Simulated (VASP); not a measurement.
# PbCSeS4 (P1) in VASP: single point with PBE

Aim: the single point of PbCSeS4 with PBE.

Program: VASP 6.6.1. These are calculated values, not measurements. Logs are shortened: lines on timing, memory, paths and dates and some standing lists are left out, and cuts for length are marked.

## (1) The cell of the first run

The typed cell holds 7 atoms: a = 4.587 Å, b = 9.007 Å, c = 8.484 Å, α = 95.13°, β = 105.76°, γ = 75.25°.

## (2) Single point, PBE, collinear spin, zero start

POSCAR reads:

```
PbCSeS4
1.0
   -0.0021670000     -0.0021900000      4.5867850000
    6.0926920000     -6.2248970000      2.2934230000
    5.7092790000      5.8393190000     -2.2991680000
Pb S C Se
1 4 1 1
Direct
    0.9783060000      0.9817620000      0.0064220000
    0.4213760000      0.0173820000      0.2612930000
    0.5536080000      0.2680660000      0.9862150000
    0.1333410000      0.9725990000      0.7099790000
    0.8610140000      0.7276590000      0.0084580000
    0.7508510000      0.4955350000      0.4912260000
    0.1030650000      0.4538200000      0.2664700000
```

INCAR.step1 reads:

```
SYSTEM = PbCSeS4
ALGO = Normal
EDIFF = 1E-6
ENCUT = 520
GGA = PE
ISIF = 2
ISMEAR = -1
ISPIN = 2
LASPH = .True.
LCHARG = .True.
LREAL = .False.
LWAVE = .False.
MAGMOM = 0 0 0 0 0 0 0
NBANDS = 37
NELECT = 49.0
NELM = 150
PREC = Accurate
SIGMA = 0.1
```

KPOINTS.step1 reads:

```
Automatic mesh
0
Gamma
  4 2 3
  0.5 0 0
```

INCAR.step2 reads:

```
SYSTEM = PbCSeS4
ALGO = Normal
EDIFF = 1E-6
ENCUT = 520
GGA = PE
ICHARG = 11
ISIF = 2
ISMEAR = 0
ISPIN = 2
LASPH = .True.
LCHARG = .False.
LORBIT = 10
LREAL = .False.
LWAVE = .False.
MAGMOM = 0 0 0 0 0 0 0
NBANDS = 37
NEDOS = 1001
NELECT = 49.0
NELM = 150
PREC = Accurate
SIGMA = 0.1
```

KPOINTS.step2 reads:

```
k-points
0
Gamma
  6 3 5
  0 0 0
```

Potentials or basis: VASP PAW PBE potentials, release 64 (Pb_d, S, C, Se).

Run with:

```
$ cat potpaw_PBE.64/Pb_d/POTCAR potpaw_PBE.64/S/POTCAR potpaw_PBE.64/C/POTCAR potpaw_PBE.64/Se/POTCAR > POTCAR
$ cp INCAR.step1 INCAR
$ cp KPOINTS.step1 KPOINTS
$ mpirun -np 1 vasp_std > vasp.out
$ cp INCAR.step2 INCAR
$ cp KPOINTS.step2 KPOINTS
$ mpirun -np 1 vasp_std > vasp.out
```

OUTCAR:

```text
SYSTEM = PbCSeS4
   EDIFF = 1E-6
   ENCUT = 520
   GGA = PE
   ICHARG = 11
   ISIF = 2
   ISMEAR = 0
   ISPIN = 2
   LASPH = .True.
   LORBIT = 10
   LREAL = .False.
   NELECT = 49.0
   NELM = 150
   PREC = Accurate

 ion  position               nearest neighbor table
   1  0.978  0.982  0.006-   5 2.48   2 2.59   4 2.78   3 2.80
   2  0.421  0.017  0.261-   1 2.59
   3  0.554  0.268  0.986-   1 2.80
   4  0.133  0.973  0.710-   1 2.78
   5  0.861  0.728  0.008-   1 2.48
   6  0.751  0.496  0.491-
   7  0.103  0.454  0.266-

  LATTYP: Found a triclinic cell.
 ALAT       =    10.6845772741
 B/A-ratio  =     0.4292903610
 C/A-ratio  =     1.1051695313
 COS(alpha) =     0.0009431249
 COS(beta)  =     0.5167266435
 COS(gamma) =     0.6449893793

  Lattice vectors:

 A1 = (  -5.7114460000,  -5.8415090000,   6.8859530000)
 A2 = (  -0.0021670000,  -0.0021900000,   4.5867850000)
 A3 = ( -11.8019710000,   0.3855780000,   0.0057450000)

Analysis of symmetry for initial positions (statically):
=====================================================================
 Subroutine PRICEL returns:
 Original cell was already a primitive cell.

 Routine SETGRP: Setting up the symmetry group for a
 triclinic supercell.

 Subroutine GETGRP returns: Found  1 space group operations
 (whereof  1 operations were pure point group operations)
 out of a pool of  2 trial point group operations.

The static configuration has the point symmetry C_1 .

Analysis of symmetry for dynamics (positions and initial velocities):
=====================================================================
 Subroutine PRICEL returns:
 Original cell was already a primitive cell.

 Routine SETGRP: Setting up the symmetry group for a
 triclinic supercell.

 Subroutine GETGRP returns: Found  1 space group operations
 (whereof  1 operations were pure point group operations)
 out of a pool of  2 trial point group operations.

The dynamic configuration has the point symmetry C_1 .

Analysis of structural, dynamic, and magnetic symmetry:
=====================================================================
 Subroutine PRICEL returns:
 Original cell was already a primitive cell.

 Routine SETGRP: Setting up the symmetry group for a
 triclinic supercell.

 Subroutine GETGRP returns: Found  1 space group operations
 (whereof  1 operations were pure point group operations)
 out of a pool of  2 trial point group operations.

The overall configuration has the point symmetry C_1 .

 Subroutine INISYM returns: Found  1 space group operations
 (whereof  1 operations are pure point group operations),
 and found     1 'primitive' translations

----------------------------------------------------------------------------------------

                                     Primitive cell

  volume of cell :     326.1363

  direct lattice vectors                    reciprocal lattice vectors
    -0.002167000 -0.002190000  4.586785000     0.002821076  0.083099953  0.218058641
     6.092692000 -6.224897000  2.293423000     0.082108808 -0.080280086  0.000000461
     5.709279000  5.839319000 -2.299168000     0.087531620  0.085702926  0.000082273

  length of vectors
     4.586786035  9.007220855  8.484084310     0.233373374  0.114833569  0.122502174

  position of ions in fractional coordinates (direct lattice)
     0.978306000  0.981762000  0.006422000
     0.421376000  0.017382000  0.261293000
     0.553608000  0.268066000  0.986215000
     0.133341000  0.972599000  0.709979000
     0.861014000  0.727659000  0.008458000
     0.750851000  0.495535000  0.491226000
     0.103065000  0.453820000  0.266470000

  ion indices of the primitive-cell ions
   primitive index   ion index
                 1           1
                 2           2
                 3           3
                 4           4
                 5           5
                 6           6
                 7           7

----------------------------------------------------------------------------------------

 KPOINTS: k-points

Automatic generation of k-mesh.
 Grid dimensions read from file:
 generate k-points for:    6    3    5

 Generating k-lattice:

  Cartesian coordinates                     Fractional coordinates (reciprocal lattice)
     0.000470179  0.013849992  0.036343107     0.166666667  0.000000000  0.000000000
     0.027369603 -0.026760029  0.000000154     0.000000000  0.333333333 -0.000000000
     0.017506324  0.017140585  0.000016455     0.000000000 -0.000000000  0.200000000

  Length of vectors
     0.038895562  0.038277856  0.024500435

  Shift w.r.t. Gamma in fractional coordinates (k-lattice)
     0.000000000  0.000000000  0.000000000

 Subroutine IBZKPT returns following result:
 ===========================================

 Found     46 irreducible k-points:

 Following reciprocal coordinates:
            Coordinates               Weight
  0.000000  0.000000  0.000000      1.000000
  0.166667  0.000000  0.000000      2.000000
  0.333333 -0.000000  0.000000      2.000000
  0.500000  0.000000  0.000000      1.000000
 -0.000000  0.333333 -0.000000      2.000000
  0.166667  0.333333  0.000000      2.000000
[... 16 lines left out ...]
  0.000000 -0.333333  0.200000      2.000000
  0.166667 -0.333333  0.200000      2.000000
 [... further k-points ...]
   k-points           NKPTS =     46   k-points in BZ     NKDIM =     46   number of bands    NBANDS=     37
   number of dos      NEDOS =   1001   number of ions     NIONS =      7
   total plane-waves  NPLWV = 161280
   dimension x,y,z NGX =    36 NGY =   70 NGZ =   64
   dimension x,y,z NGXF=    72 NGYF=  140 NGZF=  128
   ions per type =               1   4   1   1
   NGX,Y,Z   is equivalent  to a cutoff of  13.05, 12.92, 12.54 a.u.
   NGXF,Y,Z  is equivalent  to a cutoff of  26.10, 25.84, 25.08 a.u.
 SYSTEM =  PbCSeS4
   PREC   = accura    normal or accurate (medium, high low for compatibility)
   ISTART =      0    job   : 0-new  1-cont  2-samecut
   ICHARG =     11    charge: 1-file 2-atom 10-const
   ISPIN  =      2    spin polarized calculation?
   LNONCOLLINEAR =      F non collinear calculations
   LSORBIT =      F    spin-orbit coupling
   LASPH  =      T    aspherical Exc in radial PAW
   ENCUT  =  520.0 eV  38.22 Ry    6.18 a.u.   8.53 16.75 15.77*2*pi/ulx,y,z
   NELM   =    150;   NELMIN=  2; NELMDL=  0     # of ELM steps
   EDIFF  = 0.1E-05   stopping-criterion for ELM
   LREAL  =      F    real-space projection
   EDIFFG = 0.1E-04   stopping-criterion for IOM
   NSW    =      0    number of steps for IOM
   IBRION =     -1    ionic relax: 0-MD 1-quasi-New 2-CG
   NFREE  =      0    steps in history (QN), initial steepest desc. (CG)
   ISIF   =      2    stress and relaxation
   ISYM   =      2    0-nonsym 1-usesym 2-fastsym
   POTIM  = 0.5000    time-step for ionic-motion
   TEBEG  =    0.0;   TEEND  =   0.0 temperature during run
   PSTRESS=    0.0 pullay stress
   NELECT =      49.0000    total number of electrons
   NUPDOWN=      -1.0000    fix difference up-down
   EMIN   =  10.00;   EMAX   =-10.00  energy-range for DOS
   EFERMI =   0.00;   METHOD = LEGACY
   ISMEAR =     0;   SIGMA  =   0.10  broadening in eV -4-tet -1-fermi 0-gaus
   EFERMI_NEDOS =   21; number of points for ismear=-14 and -15
   IALGO  =     38    algorithm
   IMIX   =      4    mixing-type and parameters
     AMIX     =   0.40;   BMIX     =  1.00
     AMIX_MAG =   1.60;   BMIX_MAG =  1.00
  volume/ion in A,a.u.               =      46.59       314.41
  Fermi-wavevector in a.u.,A,eV,Ry     =   0.870310  1.644647 10.305582  0.757439
  Thomas-Fermi vector in A             =   1.989257
   LORBIT       =     10    0 simple, 1 ext, 2 COOP (PROOUT), +10 PAW based schemes
   GGA     = PE    functional components
   LHFCALC =     F    Hartree Fock is set to
   AEXX    =    0.0000 exact exchange contribution
   IVDW    =     0    specifies the selected vdW correction
   LEPSILON=     F    determine dielectric tensor
   LRPA    =     F    only Hartree local field effects (RPA)
 spin polarized calculation
 Gauss-broadening in eV      SIGMA  =   0.10
  energy-cutoff  :      520.00
  volume of cell :      326.14
 maximum number of plane-waves:      8807
 NGX is ok and might be reduce to    36

 number of electron      49.0000001 magnetization       0.0012000

 Free energy of the ion-electron system (eV)
  ---------------------------------------------------
  ext. energy  EPLUGINS =         0.00000000
  ---------------------------------------------------
  free energy    TOTEN  =       -20.23616167 eV

  energy without entropy =      -20.11634573  energy(sigma->0) =      -20.17625370

 E-fermi :  -1.5887     XC(G=0):  -6.3455

 val. band max:       -1.5888798954   @ k =  -0.1667   0.0000   0.4000
 cond. band min:      -1.5857091075   @ k =   0.1667   0.0000   0.0000
 fundamental gap:      0.0031707879
 Fermi energy:        -1.5887352954

 spin component 1

 k-point     1 :       0.0000    0.0000    0.0000
  band No.  band energies     occupation
      1     -17.9800      1.00000
      2     -17.8977      1.00000
      3     -17.8496      1.00000
      4     -17.8304      1.00000
      5     -17.7789      1.00000
      6     -13.5664      1.00000
[... 28 lines left out ...]
     35       5.3509      0.00000
     36       5.6395      0.00000

 k-point     2 :       0.1667    0.0000    0.0000
  band No.  band energies     occupation
      1     -17.9808      1.00000
      2     -17.9008      1.00000
      3     -17.8507      1.00000
      4     -17.8265      1.00000
      5     -17.7788      1.00000
      6     -13.5143      1.00000
[... 850 lines left out ...]
 k-point    24 :       0.1667   -0.3333    0.2000
  band No.  band energies     occupation
      1     -17.9808      1.00000
      2     -17.9008      1.00000
      3     -17.8507      1.00000
      4     -17.8265      1.00000
      5     -17.7788      1.00000
      6     -13.4513      1.00000
[... 28 lines left out ...]
     35       5.0639      0.00000
     36       5.6082      0.00000

 [... further k-points ...]

 spin component 2

 k-point     1 :       0.0000    0.0000    0.0000
  band No.  band energies     occupation
      1     -17.9800      1.00000
      2     -17.8977      1.00000
      3     -17.8496      1.00000
      4     -17.8304      1.00000
      5     -17.7789      1.00000
      6     -13.5651      1.00000
[... 28 lines left out ...]
     35       5.3503      0.00000
     36       5.6391      0.00000

 k-point     2 :       0.1667    0.0000    0.0000
  band No.  band energies     occupation
      1     -17.9808      1.00000
      2     -17.9007      1.00000
      3     -17.8507      1.00000
      4     -17.8265      1.00000
      5     -17.7787      1.00000
      6     -13.5128      1.00000
[... 850 lines left out ...]
 k-point    24 :       0.1667   -0.3333    0.2000
  band No.  band energies     occupation
      1     -17.9808      1.00000
      2     -17.9008      1.00000
      3     -17.8506      1.00000
      4     -17.8265      1.00000
      5     -17.7787      1.00000
      6     -13.4494      1.00000
[... 28 lines left out ...]
     35       5.0636      0.00000
     36       5.6089      0.00000

 [... further k-points ...]

 [bands above 36 left out]

------------------------ aborting loop because EDIFF is reached ----------------------------------------

  FORCE on cell =-STRESS in cart. coord.  units (eV):
  Direction    XX          YY          ZZ          XY          YZ          ZX
  --------------------------------------------------------------------------------------
  -------------------------------------------------------------------------------------
  Total       -4.1692670     -4.2991572     -6.2640823     -1.9177479      0.2650306      2.3259570
  in kB      -20.4819406    -21.1200394    -30.7729303     -9.4211282      1.3019891     11.4264959
  external PRESSURE =     -24.1249701 kB  Pullay stress =       0.0000000 kB

 VOLUME and BASIS-vectors are now :
 -----------------------------------------------------------------------------
  energy-cutoff  :      520.00
  volume of cell :      326.14
      direct lattice vectors                 reciprocal lattice vectors
    -0.002167000 -0.002190000  4.586785000     0.002821076  0.083099953  0.218058641
     6.092692000 -6.224897000  2.293423000     0.082108808 -0.080280086  0.000000461
     5.709279000  5.839319000 -2.299168000     0.087531620  0.085702926  0.000082273

 POSITION                                       TOTAL-FORCE (eV/Angst)
 -----------------------------------------------------------------------------------
      6.01612     -6.07601      6.72411         0.472362     -1.122624      0.596508
      1.59678      1.41665      1.37187        -0.281417     -0.626954     -0.170343
      7.26262      4.08893      0.88660        -0.598722      0.994706      0.328153
      9.97893     -1.90883      1.20983         0.937431      0.856626     -0.344456
      4.47983     -4.48210      5.59867        -0.169938      0.394716     -0.388908
      5.82206     -0.21787      3.45105        -1.725687     -1.239944      0.868509
      4.28611     -1.26921      0.90088         1.365970      0.743475     -0.889462
 -----------------------------------------------------------------------------------
    total drift:                                0.022307      0.017857     -0.007418

  FREE ENERGIE OF THE ION-ELECTRON SYSTEM (eV)
  ---------------------------------------------------
  free  energy   TOTEN  =       -20.2361616717 eV

  energy  without entropy=      -20.1163457307  energy(sigma->0) =      -20.17625370

 total charge

# of ion       s       p       d       tot
------------------------------------------
    1        1.253   0.756   9.873  11.882
    2        1.381   2.232   0.000   3.613
    3        1.386   2.187   0.000   3.572
    4        1.382   2.194   0.000   3.576
    5        1.384   2.221   0.000   3.605
    6        1.068   0.836   0.000   1.904
    7        1.520   2.008   0.007   3.535
--------------------------------------------------
tot          9.373  12.434   9.880  31.688

 magnetization (x)

# of ion       s       p       d       tot
------------------------------------------
    1        0.000   0.000   0.000   0.000
    2       -0.000  -0.001   0.000  -0.001
    3        0.000   0.000   0.000   0.000
    4        0.000   0.001   0.000   0.001
    5        0.000   0.000   0.000   0.000
    6       -0.000  -0.001   0.000  -0.001
    7        0.000   0.002  -0.000   0.002
--------------------------------------------------
tot          0.000   0.002  -0.000   0.002
```

Wall time 19 min (1 thread of Intel Xeon Platinum 8259CL at 2.50GHz (Skylake/Cascade Lake), shared host); peak memory 1.1 GiB.

Results:

```
Net moment                                            : 0.00 μB per cell
Valence electrons inside the program's atomic spheres : Pb 11.88; S 3.61, 3.57, 3.58, 3.60; C 1.90; Se 3.54
```

Caveat: the k points lie up to 0.37 Å⁻¹ apart; the cell carries a net charge on a neutralising background, which shifts energy and pressure; the cell is charged against a uniform background, so pressure and absolute levels hang on convention; no moment was typed at the start, so none could form; spin-orbit coupling is left out, which moves the levels of the heavy elements.
